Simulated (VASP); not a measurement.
A run of VASP 6.6.1 is set up as follows.

The input INCAR:

```
  PREC = Accurate
  ENCUT = 750
  EDIFF = 1E-6
  ISMEAR = 0
  SIGMA = 0.01
  LREAL = False
  LASPH = True
  NELM = 120
  ALGO = Normal
  ISIF = 2
  LWAVE = False
  LCHARG = False
  GGA = PE
  NBANDS = 21
  GGA_COMPAT = False
```

The input KPOINTS:

```
Automatic mesh
0
Gamma
  6 6 6
```

File POSCAR:

```
KLiCl2
1.0
    1.9888981804      1.1482908999      6.8179679406
   -1.9888981804      1.1482908999      6.8179679406
    0.0000000000     -2.2965817997      6.8179679406
Li K Cl
1 1 2
Direct
    1.0000000000      0.0000000000      0.0000000000
    0.5000000000      0.5000000000      0.5000000000
    0.2652499098      0.2652499098      0.2652499098
    0.7347500902      0.7347500902      0.7347500902
```

Potentials or basis: VASP PAW PBE potentials, release 64 (Li_sv, K_sv, Cl).

The run is started by

```sh
$ cat potpaw_PBE.64/Li_sv/POTCAR potpaw_PBE.64/K_sv/POTCAR potpaw_PBE.64/Cl/POTCAR > POTCAR
$ mpirun -np 1 vasp_std > vasp.out
```

**Question.** What does it give for the pressure?

**Answer.** 0.8 GPa.

**Question.** Estimate the largest force.

**Answer.** 0.046 eV/Å.

**Question.** What does it give for the band gap on the k mesh?

**Answer.** 5.32 eV.

Forces on the atoms (eV/Å):
```
Li   0.000  0.000  0.000
K    0.000  0.000  0.000
Cl   0.000  0.000  0.046
Cl   0.000  0.000 -0.046
```

A k mesh can miss the band edges.

Timing: the PBE single point behind this (4 atoms in its input) took 7.4 min on one MPI rank of Intel Xeon (Emerald Rapids). The host was shared, so the time is rough.
